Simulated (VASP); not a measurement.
# PbO2 (Fm-3m) in VASP: further runs

Runs on PbO2. Level: PBEsol. Tasks: single point.

All numbers are computed with VASP 6.6.1; they aren't measurements. Logs are shortened: lines on timing, memory, paths and dates and some standing lists are left out, and cuts for length are marked.

## Step 1: The cell of the first run

The structure is cubic, space group Fm-3m (No. 225). Conventional cell: a = 5.140 Å, b = 5.140 Å, c = 5.140 Å, α = 90.00°, β = 90.00°, γ = 90.00°. Pb (site symmetry m-3m) has 8 O at 2.23 Å within 2.9 Å. O (site symmetry -43m) has 4 Pb at 2.23 Å and 6 O at 2.57 Å within 2.9 Å.

## Step 2: Single point, PBEsol

INCAR reads:

```
SYSTEM = PbO2
PREC = Accurate ; ENCUT = 600
EDIFF = 1E-6 ; ISMEAR = -1
SIGMA = 0.15 ; LREAL = .False.
LASPH = .True. ; NELM = 120
ALGO = Normal ; ISIF = 2
LWAVE = .False. ; LCHARG = .False.
GGA = PS ; NBANDS = 20
GGA_COMPAT = .False.
```

KPOINTS reads:

```
regular mesh
0
Gamma
  6 6 6
  0 0 0
```

POSCAR reads:

```
PbO2
1.0
    0.0000000000      2.5700000000      2.5700000000
    2.5700000000      0.0000000000      2.5700000000
    2.5700000000      2.5700000000      0.0000000000
Pb O
1 2
Direct
    0.0000000000      0.0000000000      0.0000000000
    0.2500000000      0.2500000000      0.2500000000
    0.7500000000      0.7500000000      0.7500000000
```

Potentials or basis: VASP PAW PBE potentials, release 64 (Pb_d, O).

The run is started by

```console
> cat potpaw_PBE.64/Pb_d/POTCAR potpaw_PBE.64/O/POTCAR > POTCAR
> mpirun -np 1 vasp_std > vasp.out
```

OUTCAR:

```text
SYSTEM = PbO2
   PREC = Accurate
   ENCUT = 600
   EDIFF = 1E-6
   ISMEAR = -1
   LREAL = .False.
   LASPH = .True.
   NELM = 120
   ISIF = 2
   GGA = PS

 ion  position               nearest neighbor table
   1  0.000  0.000  0.000-   3 2.23   3 2.23   3 2.23   2 2.23   3 2.23   2 2.23   2 2.23   2 2.23

   2  0.250  0.250  0.250-   1 2.23   1 2.23   1 2.23   1 2.23
   3  0.750  0.750  0.750-   1 2.23   1 2.23   1 2.23   1 2.23

  LATTYP: Found a face centered cubic cell.
 ALAT       =     5.1400000000

  Lattice vectors:

 A1 = (   0.0000000000,   2.5700000000,   2.5700000000)
 A2 = (   2.5700000000,   0.0000000000,   2.5700000000)
 A3 = (   2.5700000000,   2.5700000000,   0.0000000000)

Analysis of symmetry for initial positions (statically):
=====================================================================
 Subroutine PRICEL returns:
 Original cell was already a primitive cell.

 Routine SETGRP: Setting up the symmetry group for a
 face centered cubic supercell.

 Subroutine GETGRP returns: Found 48 space group operations
 (whereof 48 operations were pure point group operations)
 out of a pool of 48 trial point group operations.

The static configuration has the point symmetry O_h .

Analysis of symmetry for dynamics (positions and initial velocities):
=====================================================================
 Subroutine PRICEL returns:
 Original cell was already a primitive cell.

 Routine SETGRP: Setting up the symmetry group for a
 face centered cubic supercell.

 Subroutine GETGRP returns: Found 48 space group operations
 (whereof 48 operations were pure point group operations)
 out of a pool of 48 trial point group operations.

The dynamic configuration has the point symmetry O_h .

 Subroutine INISYM returns: Found 48 space group operations
 (whereof 48 operations are pure point group operations),
 and found     1 'primitive' translations

----------------------------------------------------------------------------------------

                                     Primitive cell

  volume of cell :      33.9492

  direct lattice vectors                    reciprocal lattice vectors
     0.000000000  2.570000000  2.570000000    -0.194552529  0.194552529  0.194552529
     2.570000000  0.000000000  2.570000000     0.194552529 -0.194552529  0.194552529
     2.570000000  2.570000000  0.000000000     0.194552529  0.194552529 -0.194552529

  length of vectors
     3.634528855  3.634528855  3.634528855     0.336974865  0.336974865  0.336974865

  position of ions in fractional coordinates (direct lattice)
     0.000000000  0.000000000  0.000000000
     0.250000000  0.250000000  0.250000000
     0.750000000  0.750000000  0.750000000

  ion indices of the primitive-cell ions
   primitive index   ion index
                 1           1
                 2           2
                 3           3

----------------------------------------------------------------------------------------

 KPOINTS: regular mesh

Automatic generation of k-mesh.
 Grid dimensions read from file:
 generate k-points for:    6    6    6

 Generating k-lattice:

  Cartesian coordinates                     Fractional coordinates (reciprocal lattice)
    -0.032425422  0.032425422  0.032425422     0.166666667  0.000000000  0.000000000
     0.032425422 -0.032425422  0.032425422     0.000000000  0.166666667  0.000000000
     0.032425422  0.032425422 -0.032425422     0.000000000  0.000000000  0.166666667

  Length of vectors
     0.056162478  0.056162478  0.056162478

  Shift w.r.t. Gamma in fractional coordinates (k-lattice)
     0.000000000  0.000000000  0.000000000

 Subroutine IBZKPT returns following result:
 ===========================================

 Found     16 irreducible k-points:

 Following reciprocal coordinates:
            Coordinates               Weight
  0.000000  0.000000  0.000000      1.000000
  0.166667  0.000000  0.000000      8.000000
  0.333333  0.000000  0.000000      8.000000
  0.500000  0.000000  0.000000      4.000000
  0.166667  0.166667  0.000000      6.000000
  0.333333  0.166667  0.000000     24.000000
[... 8 lines left out ...]
 -0.333333  0.333333  0.166667     24.000000
 -0.333333  0.500000  0.166667     12.000000
   k-points           NKPTS =     16   k-points in BZ     NKDIM =     16   number of bands    NBANDS=     20
   number of dos      NEDOS =    301   number of ions     NIONS =      3
   total plane-waves  NPLWV =  27000
   dimension x,y,z NGX =    30 NGY =   30 NGZ =   30
   dimension x,y,z NGXF=    60 NGYF=   60 NGZF=   60
   ions per type =               1   2
   NGX,Y,Z   is equivalent  to a cutoff of  13.72, 13.72, 13.72 a.u.
   NGXF,Y,Z  is equivalent  to a cutoff of  27.44, 27.44, 27.44 a.u.
 SYSTEM =  PbO2
   PREC   = accura    normal or accurate (medium, high low for compatibility)
   ISTART =      0    job   : 0-new  1-cont  2-samecut
   ICHARG =      2    charge: 1-file 2-atom 10-const
   ISPIN  =      1    spin polarized calculation?
   LNONCOLLINEAR =      F non collinear calculations
   LSORBIT =      F    spin-orbit coupling
   LASPH  =      T    aspherical Exc in radial PAW
   ENCUT  =  600.0 eV  44.10 Ry    6.64 a.u.   7.26  7.26  7.26*2*pi/ulx,y,z
   NELM   =    120;   NELMIN=  2; NELMDL= -5     # of ELM steps
   EDIFF  = 0.1E-05   stopping-criterion for ELM
   LREAL  =      F    real-space projection
   EDIFFG = 0.1E-04   stopping-criterion for IOM
   NSW    =      0    number of steps for IOM
   IBRION =     -1    ionic relax: 0-MD 1-quasi-New 2-CG
   NFREE  =      0    steps in history (QN), initial steepest desc. (CG)
   ISIF   =      2    stress and relaxation
   ISYM   =      2    0-nonsym 1-usesym 2-fastsym
   POTIM  = 0.5000    time-step for ionic-motion
   TEBEG  =    0.0;   TEEND  =   0.0 temperature during run
   PSTRESS=    0.0 pullay stress
   NELECT =      26.0000    total number of electrons
   NUPDOWN=      -1.0000    fix difference up-down
   EMIN   =  10.00;   EMAX   =-10.00  energy-range for DOS
   EFERMI =   0.00;   METHOD = LEGACY
   ISMEAR =    -1;   SIGMA  =   0.15  broadening in eV -4-tet -1-fermi 0-gaus
   EFERMI_NEDOS =   21; number of points for ismear=-14 and -15
   IALGO  =     38    algorithm
   IMIX   =      4    mixing-type and parameters
     AMIX     =   0.40;   BMIX     =  1.00
     AMIX_MAG =   1.60;   BMIX_MAG =  1.00
  volume/ion in A,a.u.               =      11.32        76.37
  Fermi-wavevector in a.u.,A,eV,Ry     =   1.497808  2.830447 30.523704  2.243429
  Thomas-Fermi vector in A             =   2.609648
   LORBIT       =      0    0 simple, 1 ext, 2 COOP (PROOUT), +10 PAW based schemes
   GGA     = PS    functional components
   LHFCALC =     F    Hartree Fock is set to
   AEXX    =    0.0000 exact exchange contribution
   IVDW    =     0    specifies the selected vdW correction
   LEPSILON=     F    determine dielectric tensor
   LRPA    =     F    only Hartree local field effects (RPA)
 non-spin polarized calculation
  energy-cutoff  :      600.00
  volume of cell :       33.95
 maximum number of plane-waves:      1158
 NGX is ok and might be reduce to    30

 number of electron      25.9999996 magnetization

 Free energy of the ion-electron system (eV)
  ---------------------------------------------------
  ext. energy  EPLUGINS =         0.00000000
  ---------------------------------------------------
  free energy    TOTEN  =       -16.55680001 eV

  energy without entropy =      -16.54601754  energy(sigma->0) =      -16.55140877

 E-fermi :   7.9983     XC(G=0): -12.2556

 val. band max:        7.5711746555   @ k =  -0.3333   0.5000   0.1667
 cond. band min:       8.5713703639   @ k =   0.1667   0.1667   0.0000
 fundamental gap:      1.0001957084
 Fermi energy:         7.9983328221

 k-point     1 :       0.0000    0.0000    0.0000
  band No.  band energies     occupation
      1     -12.2637      2.00000
      2      -8.3612      2.00000
      3      -8.3612      2.00000
      4      -8.3612      2.00000
      5      -8.3265      2.00000
      6      -7.8993      2.00000
[... 12 lines left out ...]
     19      23.7969      0.00000
     20      23.7969      0.00000

 k-point     2 :       0.1667    0.0000    0.0000
  band No.  band energies     occupation
      1     -11.9819      2.00000
      2      -9.4888      2.00000
      3      -8.3077      2.00000
      4      -8.3077      2.00000
      5      -7.9022      2.00000
      6      -7.9022      2.00000
[... 12 lines left out ...]
     19      23.6587      0.00000
     20      23.6587      0.00000

 k-point     3 :       0.3333    0.0000    0.0000
  band No.  band energies     occupation
      1     -11.4368      2.00000
      2     -10.0618      2.00000
      3      -8.2362      2.00000
      4      -8.2362      2.00000
      5      -7.8661      2.00000
      6      -7.8661      2.00000
[... 12 lines left out ...]
     19      23.5068      0.00000
     20      23.7590      0.00000

 k-point     4 :       0.5000    0.0000    0.0000
  band No.  band energies     occupation
      1     -11.2992      2.00000
      2      -9.9674      2.00000
      3      -8.2231      2.00000
      4      -8.2231      2.00000
      5      -7.8218      2.00000
      6      -7.8218      2.00000
[... 12 lines left out ...]
     19      23.3808      0.00000
     20      23.3808      0.00000

 k-point     5 :       0.1667    0.1667    0.0000
  band No.  band energies     occupation
      1     -11.8770      2.00000
      2      -9.7091      2.00000
      3      -8.2579      2.00000
      4      -8.2579      2.00000
      5      -7.9495      2.00000
      6      -7.8719      2.00000
[... 12 lines left out ...]
     19      23.7720      0.00000
     20      23.8949      0.00000
[... 169 lines left out ...]
      6      -7.7890      2.00000
[... 12 lines left out ...]
     19      23.7309      0.00000
     20      25.6408      0.00000

 k-point    14 :       0.5000    0.3333    0.1667
  band No.  band energies     occupation
      1     -10.9205      2.00000
      2     -10.6314      2.00000
      3      -8.0563      2.00000
      4      -8.0419      2.00000
      5      -7.8924      2.00000
      6      -7.6031      2.00000
[... 12 lines left out ...]
     19      23.8899      0.00000
     20      25.7670      0.00000

 k-point    15 :      -0.3333    0.3333    0.1667
  band No.  band energies     occupation
      1     -10.8847      2.00000
      2     -10.5868      2.00000
      3      -8.0383      2.00000
      4      -8.0027      2.00000
      5      -7.8633      2.00000
      6      -7.0477      2.00000
[... 12 lines left out ...]
     19      24.0113      0.00000
     20      25.7506      0.00000

 k-point    16 :      -0.3333    0.5000    0.1667
  band No.  band energies     occupation
      1     -10.8732      2.00000
      2     -10.5524      2.00000
      3      -8.0884      2.00000
      4      -7.9046      2.00000
      5      -7.8466      2.00000
      6      -7.3224      2.00000
[... 12 lines left out ...]
     19      24.6712      0.00000
     20      24.8825      0.00000

------------------------ aborting loop because EDIFF is reached ----------------------------------------

  FORCE on cell =-STRESS in cart. coord.  units (eV):
  Direction    XX          YY          ZZ          XY          YZ          ZX
  --------------------------------------------------------------------------------------
  -------------------------------------------------------------------------------------
  Total        4.6715547      4.6715547      4.6715547      0.0000000     -0.0000000     -0.0000000
  in kB      220.4665244    220.4665244    220.4665244      0.0000000     -0.0000000     -0.0000000
  external PRESSURE =     220.4665244 kB  Pullay stress =       0.0000000 kB

 VOLUME and BASIS-vectors are now :
 -----------------------------------------------------------------------------
  energy-cutoff  :      600.00
  volume of cell :       33.95
      direct lattice vectors                 reciprocal lattice vectors
     0.000000000  2.570000000  2.570000000    -0.194552529  0.194552529  0.194552529
     2.570000000  0.000000000  2.570000000     0.194552529 -0.194552529  0.194552529
     2.570000000  2.570000000  0.000000000     0.194552529  0.194552529 -0.194552529

 POSITION                                       TOTAL-FORCE (eV/Angst)
 -----------------------------------------------------------------------------------
      0.00000      0.00000      0.00000        -0.000000     -0.000000     -0.000000
      1.28500      1.28500      1.28500        -0.000000     -0.000000     -0.000000
      3.85500      3.85500      3.85500         0.000000      0.000000      0.000000
 -----------------------------------------------------------------------------------
    total drift:                                0.000000     -0.000000      0.000000

  FREE ENERGIE OF THE ION-ELECTRON SYSTEM (eV)
  ---------------------------------------------------
  free  energy   TOTEN  =       -16.5568000064 eV

  energy  without entropy=      -16.5460175362  energy(sigma->0) =      -16.55140877
```

It took 19 s on 1 thread of Intel Xeon (Emerald Rapids), shared host; peak memory 0.17 GiB.

Results:

```yaml
Free_energy: -16.5568 eV
Pressure: 22.0 GPa
Band_gap_on_the_k_mesh: zero (bands 13 and 14 overlap by 1.55 eV)
```

Levels at points of the mesh, in eV from the Fermi level:
```
           k point  band 10  band 11  band 12  band 13  band 14  band 15  band 16  band 17
(0.00, 0.00, 0.00)    -2.65    -1.99    -1.99    -1.99    -1.98     6.80     6.80     6.80
(0.50, 0.00, 0.00)    -3.90    -3.90    -2.07    -2.07     3.14     7.09    10.16    10.16
(0.50, 0.50, 0.00)    -5.96    -0.84    -0.59    -0.59     1.88     6.69     9.13    11.83
```

Caveat: the cell stands under pressure; the PAW data sets were made with another functional, which shifts forces and pressure a little; spin-orbit coupling is left out, which moves the levels of the heavy elements.

## Step 3: Single point, PBEsol, non-collinear spin, zero start, spin-orbit coupling

INCAR reads:

```
SYSTEM = PbO2
PREC = Accurate
ENCUT = 600
EDIFF = 1E-6
ISMEAR = -1
SIGMA = 0.15
LREAL = .FALSE.
LASPH = .TRUE.
NELM = 200
ALGO = Normal
ISIF = 2
LWAVE = .FALSE.
LCHARG = .FALSE.
MAGMOM = 0 0 0 0 0 0 0 0 0
LORBIT = 11
LSORBIT = .TRUE.
GGA_COMPAT = .FALSE.
LORBMOM = .TRUE.
GGA = PS
NBANDS = 39
```

KPOINTS reads:

```
Automatic mesh
0
G
  6 6 6
  0 0 0
```

POSCAR is that of step 2.

Potentials or basis: VASP PAW PBE potentials, release 64 (Pb_d, O).

The run is started by

```console
> cat potpaw_PBE.64/Pb_d/POTCAR potpaw_PBE.64/O/POTCAR > POTCAR
> mpirun -np 1 vasp_ncl > vasp.out
```

It took 68 s on 1 thread of Intel Xeon 8481C, shared host; peak memory 0.29 GiB.

It converged, with:

- Free energy: -16.9148 eV
- Pressure: 21.7 GPa
- Net moment: 0.00 μB per cell
- Valence electrons inside the program's atomic spheres: Pb 11.88; O 5.01

Moments on the atoms (μB; x, y, z):
```
Pb  0.00 0.00 0.00
O   0.00 0.00 0.00
O   0.00 0.00 0.00
```

Caveat: the cell stands under pressure; the PAW data sets were made with another functional, which shifts forces and pressure a little.

The gap in the log of VASP goes by the Fermi energy; the results here count the filled bands.